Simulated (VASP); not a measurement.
A run of VASP 6.6.1 is set up as follows.

File INCAR:

```
SYSTEM = W
PREC     = Accurate       ! precision mode
ENCUT    = 520            ! plane-wave cutoff, eV
EDIFF    = 1E-8           ! SCF threshold, eV
ISMEAR   = -1             ! smearing method
SIGMA    = 0.08           ! smearing width, eV
LREAL    = .False.        ! projectors in reciprocal space
LASPH    = .True.         ! aspherical terms in the spheres
NELM     = 80             ! most SCF steps
ALGO     = Normal         ! electronic algorithm
ISIF     = 2              ! what is computed and relaxed
LWAVE    = .False.        ! write WAVECAR
LCHARG   = .False.        ! write CHGCAR
GGA      = PE             ! functional
LEFG     = .True.       
NBANDS   = 13             ! bands
```

File KPOINTS:

```
regular mesh
0
Gamma
  14 14 14
  0 0 0
```

File POSCAR:

```
W
1.0
   -1.5815845467      1.5815845467      1.5815845467
    1.5815845467     -1.5815845467      1.5815845467
    1.5815845467      1.5815845467     -1.5815845467
W
1
Direct
    0.0000000000      0.0000000000      0.0000000000
```

Potentials or basis: VASP PAW PBE potentials, release 64 (W_sv).

Launch:

```console
$ cat potpaw_PBE.64/W_sv/POTCAR > POTCAR
$ mpirun -np 1 vasp_std > vasp.out
```

Question: Predict the band gap on the k mesh.

Answer: Zero (band 7 reaches 16.64 eV, above the bottom of band 8 at 10.23 eV).

Question: What does it give for the pressure?

Answer: 6.9 GPa.

Caveat: without QUAD_EFG the Cq values of the log hold for a quadrupole moment of 1 mb, not for the nuclei; spin-orbit coupling is left out, which moves the levels of the heavy elements.

Cost: the VASP run behind this took 11 s on one MPI rank of Intel Xeon Platinum 8488C (Sapphire Rapids). The host was shared with other jobs, which can slow a run.
